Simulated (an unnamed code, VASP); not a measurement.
# Ga11Cu9Se20: VASP beside the unnamed code

```
Ga Cu Se
1.0
    -2.83613   -8.50838    5.63033
     2.83613    8.50838    5.63033
    -8.50838    2.83613   -5.63033
Ga Cu Se
11 9 20
Direct
  0.90000 0.70000 0.60000
  0.30334 0.89532 0.19660
  0.49872 0.50674 0.00340
  0.70468 0.10128 0.80802
  0.09326 0.29666 0.39198
  0.45026 0.35359 0.29277
  0.86082 0.55749 0.90723
  0.04251 0.14974 0.70333
  0.24641 0.73918 0.49667
  0.65000 0.95000 0.10000
  0.40000 0.20000 0.60000
  0.79530 0.40020 0.19815
  0.00205 0.99715 0.00185
  0.19980 0.59795 0.79510
  0.60285 0.80470 0.40490
  0.55721 0.65947 0.70479
  0.94053 0.84532 0.29774
  0.15000 0.45000 0.10000
  0.34758 0.04279 0.90226
  0.75468 0.25242 0.49521
  0.37551 0.39866 0.49069
  0.77234 0.57362 0.09998
  0.97822 0.17393 0.91036
  0.17570 0.77391 0.70090
  0.58181 0.97869 0.30598
  0.82609 0.72698 0.80178
  0.20134 0.89203 0.37684
  0.42607 0.53643 0.20429
  0.62131 0.12729 0.00312
  0.02638 0.32637 0.59872
  0.87302 0.87480 0.49910
  0.27363 0.07235 0.10002
  0.47271 0.67583 0.89402
  0.70797 0.28481 0.70931
  0.06357 0.46786 0.28964
  0.92417 0.01819 0.19688
  0.31519 0.22449 0.82316
  0.52765 0.82766 0.60128
  0.72520 0.42430 0.39822
  0.13214 0.62178 0.99571
```

Alike in both runs: functional PBE; k mesh 3 × 3 × 3; occupations gaussian, width 0.1 eV; no spin polarisation.

The unnamed code relaxed the structure, and its values are those at the end. VASP's run is a single point on that final structure, the one shown.

```csv
,VASP,unnamed code
version,VASP 6.6.1,unnamed code
potentials or method,"VASP PAW PBE potentials, release 64 (Ga_d, Cu, Se)","scalar-relativistic, plane waves, PAW"
plane-wave cutoff (eV),520,420
valence electrons in the cell,362,634
```

|  | VASP | unnamed code | unnamed code less VASP |
| --- | --- | --- | --- |
| gap on the k mesh at the Fermi level (eV) | 0.16 | 0.16 | 0.000 |
| least direct gap on the mesh (eV) | 0.57 | 0.57 | -0.001 |
| rms of the force components (eV/Å) | 0.011 | 0.010 | -0.0009 |

VASP's potentials hold 362 valence electrons a cell and the unnamed code's 634, so a difference there can come from the potentials and not from the codes.

Run times:

|  | VASP | unnamed code |
| --- | --- | --- |
| wall time | not given | 12 min |
| run on | 1 MPI rank | 8 threads |
| processor | AMD EPYC 7R13 (Zen 3) | Arm Neoverse V1 |
| GPUs | 1 NVIDIA H100 GPU | none |
| launch command | `mpirun -np 1 vasp_std > vasp.out` | `dft run input.yaml --threads 8 --pin off --max-ram 22528MiB --backend cpu --events-out ev --progress --plain --runs-dir out` |

Each run was timed once on a host shared with other jobs, which can slow it. The unnamed code's time covers its whole relaxation, of 9 steps. The unnamed code was a development build. These times show the scale of the cost.
